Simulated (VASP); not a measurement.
# MnS (Fm-3m) in VASP: a series of runs, part 2 of 2

VASP 6.6.1. Earlier steps stand in the parts before.

### Step 3. Single point, PBEsol, collinear spin, ferromagnetic start

INCAR reads:

```
PREC = Accurate
ENCUT = 520
EDIFF = 1E-6
ISMEAR = 0
SIGMA = 0.1
LREAL = False
LASPH = True
NELM = 150
ALGO = Normal
ISIF = 2
LWAVE = False
LCHARG = False
ISPIN = 2
MAGMOM = 4.04 0
LORBIT = 11
LMAXMIX = 4
GGA = PS
NBANDS = 20
```

KPOINTS reads:

```
Automatic mesh
0
Gamma
  14 14 14
```

POSCAR reads:

```
MnS
1.0
    0.0000000000      2.4687616166      2.4687616166
    2.4687616166      0.0000000000      2.4687616166
    2.4687616166      2.4687616166      0.0000000000
Mn S
1 1
Direct
    0.0000000000      0.0000000000      0.0000000000
    0.5000000000      0.5000000000      0.5000000000
```

Potentials or basis: VASP PAW PBE potentials, release 64 (Mn_pv, S).

On the command line:

```sh
$ cat potpaw_PBE.64/Mn_pv/POTCAR potpaw_PBE.64/S/POTCAR > POTCAR
$ mpirun -np 1 vasp_std > vasp.out
```

OUTCAR:

```text
PREC = Accurate
   ENCUT = 520
   EDIFF = 1E-6
   ISMEAR = 0
   LREAL = False
   LASPH = True
   NELM = 150
   ISIF = 2
   ISPIN = 2
   LORBIT = 11
   GGA = PS

 ion  position               nearest neighbor table
   1  0.000  0.000  0.000-   2 2.47   2 2.47   2 2.47   2 2.47   2 2.47   2 2.47
   2  0.500  0.500  0.500-   1 2.47   1 2.47   1 2.47   1 2.47   1 2.47   1 2.47

  LATTYP: Found a face centered cubic cell.
 ALAT       =     4.9375232332

  Lattice vectors:

 A1 = (   0.0000000000,   2.4687616166,   2.4687616166)
 A2 = (   2.4687616166,   0.0000000000,   2.4687616166)
 A3 = (   2.4687616166,   2.4687616166,   0.0000000000)

[... 1318 lines left out ...]
 VOLUME and BASIS-vectors are now :
 -----------------------------------------------------------------------------
  energy-cutoff  :      520.00
  volume of cell :       30.09
      direct lattice vectors                 reciprocal lattice vectors
     0.000000000  2.468761617  2.468761617    -0.202530693  0.202530693  0.202530693
     2.468761617  0.000000000  2.468761617     0.202530693 -0.202530693  0.202530693
     2.468761617  2.468761617  0.000000000     0.202530693  0.202530693 -0.202530693

 POSITION                                       TOTAL-FORCE (eV/Angst)
 -----------------------------------------------------------------------------------
      0.00000      0.00000      0.00000         0.000000      0.000000      0.000000
      2.46876      2.46876      2.46876         0.000000      0.000000     -0.000000
 -----------------------------------------------------------------------------------
    total drift:                               -0.000000      0.000000      0.000000

  FREE ENERGIE OF THE ION-ELECTRON SYSTEM (eV)
  ---------------------------------------------------
  free  energy   TOTEN  =       -14.9812453800 eV

  energy  without entropy=      -14.9736301136  energy(sigma->0) =      -14.97743775

 total charge

# of ion       s       p       d       tot
------------------------------------------
    1        0.250   6.219   5.031  11.500
    2        1.322   2.396   0.000   3.719
--------------------------------------------------
tot          1.573   8.615   5.031  15.219

 magnetization (x)

# of ion       s       p       d       tot
------------------------------------------
    1        0.053   0.043   3.695   3.792
    2        0.026   0.034   0.000   0.060
--------------------------------------------------
tot          0.079   0.078   3.695   3.852
```

stdout:

```text
POSCAR found type information on POSCAR MnS
 POSCAR found :  2 types and       2 ions
 scaLAPACK will be used
 -----------------------------------------------------------------------------
|                                                                             |
|                                                                             |
|     You enforced a specific xc type in the INCAR file but a different       |
|     I HOPE YOU KNOW WHAT YOU ARE DOING!                                     |
|                                                                             |
 -----------------------------------------------------------------------------

 LDA part: xc-table for (Slater+PW92), standard interpolation
 POSCAR, INCAR and KPOINTS ok, starting setup
 FFT: planning ... GRIDC
 FFT: planning ... GRID_SOFT
 FFT: planning ... GRID
 WAVECAR not read
 entering main loop
```

Wall time 71 s (1 thread of Intel Xeon 6975P-C (Granite Rapids), shared host); peak memory 0.24 GiB.

What came out:

* Free energy: -14.9812 eV
* Pressure: 0.3 GPa
* Net moment: 4.11 μB per cell
* Site moments: Mn +3.79; S +0.06 μB
* Valence electrons inside the program's atomic spheres: Mn 11.50; S 3.72

Caveat: the PAW data sets were made with another functional, which shifts forces and pressure a little; a cell with one magnetic atom can't hold antiferromagnetic order, which such compounds often take; semilocal functionals often make such compounds metallic where correlation or magnetic order opens a gap, which also shifts bond lengths. With open d or f shells a metallic result of PBEsol can be an artefact of self-interaction; +U or a hybrid may open a gap.

### Step 4. Relaxation of cell and atoms, PBEsol, collinear spin, ferromagnetic start

INCAR reads:

```
PREC = Accurate ; ENCUT = 600
EDIFF = 1E-6 ; ISMEAR = 0
SIGMA = 0.1 ; LREAL = F
LASPH = T ; NELM = 150
ALGO = Normal ; ISIF = 3
LWAVE = F ; LCHARG = F
ISPIN = 2 ; MAGMOM = 4.04 0
LORBIT = 11 ; LMAXMIX = 4
GGA = PS ; IBRION = 2
NSW = 100 ; EDIFFG = -0.005
```

KPOINTS reads:

```
regular mesh
0
Gamma
  14 14 14
```

POSCAR is that of step 3.

On the command line:

```sh
$ cat potpaw_PBE.64/Mn_pv/POTCAR potpaw_PBE.64/S/POTCAR > POTCAR
$ mpirun -np 1 vasp_std > vasp.out
```

Run time: 2.9 min. Hardware: 1 thread of Intel Xeon 6975P-C (Granite Rapids), shared host; peak memory 0.24 GiB.

The run converged. Its results:

| Item | Value |
| --- | --- |
| Free energy | -14.9815 eV |
| Relaxed volume | 15.14 Å³/atom |
| Relaxed cell | a = 3.499 Å, b = 3.499 Å, c = 3.499 Å, α = 60.00°, β = 60.00°, γ = 60.00° |
| Space group after relaxing (to 0.1 Å) | Fm-3m (No. 225) |
| Energy gained by relaxing | 0.1 meV/atom |
| Ionic steps | 6 |
| Pressure after relaxing | 0.0 GPa |
| Net moment | 4.14 μB per cell |
| Site moments | Mn +3.82; S +0.06 μB |
| Valence electrons inside the program's atomic spheres | Mn 11.49; S 3.72 |

Step by step:
```
step  energy change (eV)  largest force (eV/Å)  pressure (GPa)  volume (Å³)
   1              0.0000                0.0000            0.19        30.09
   2             -0.0001                0.0000            0.20        30.17
   3             -0.0001                0.0000           -0.14        30.41
   4             -0.0002                0.0000           -0.07        30.31
   5             -0.0002                0.0000            0.13        30.24
   6             -0.0002                0.0000            0.03        30.29
```

Final structure:
```
Mn S
1.0
     0.00000    2.47404    2.47404
     2.47404    0.00000    2.47404
     2.47404    2.47404    0.00000
Mn S
1 1
Direct
  0.00000 0.00000 0.00000
  0.50000 0.50000 0.50000
```

Levels at points of the mesh, in eV from the Fermi level:
Spin up:
```csv
k point,band 10,band 11,band 12,band 13,band 14,band 15
"(0.00, 0.00, 0.00)",-2.04,-2.04,-2.04,2.94,8.97,8.97
"(0.50, 0.00, 0.00)",-2.15,1.08,1.08,2.84,5.49,5.49
"(0.50, 0.50, 0.00)",-2.41,-2.41,-1.75,1.24,5.71,11.48
```
Spin down:
```tsv
k point	band 5	band 6	band 7	band 8	band 9	band 10
(0.00, 0.00, 0.00)	-1.83	-1.83	-1.83	-0.25	-0.25	-0.25
(0.50, 0.00, 0.00)	-7.49	-4.06	-4.06	1.04	1.04	1.31
(0.50, 0.50, 0.00)	-6.54	-3.68	-3.68	-1.68	0.44	1.35
```

Caveat: the PAW data sets were made with another functional, which shifts forces and pressure a little; a cell with one magnetic atom can't hold antiferromagnetic order, which such compounds often take; semilocal functionals often make such compounds metallic where correlation or magnetic order opens a gap, which also shifts bond lengths.
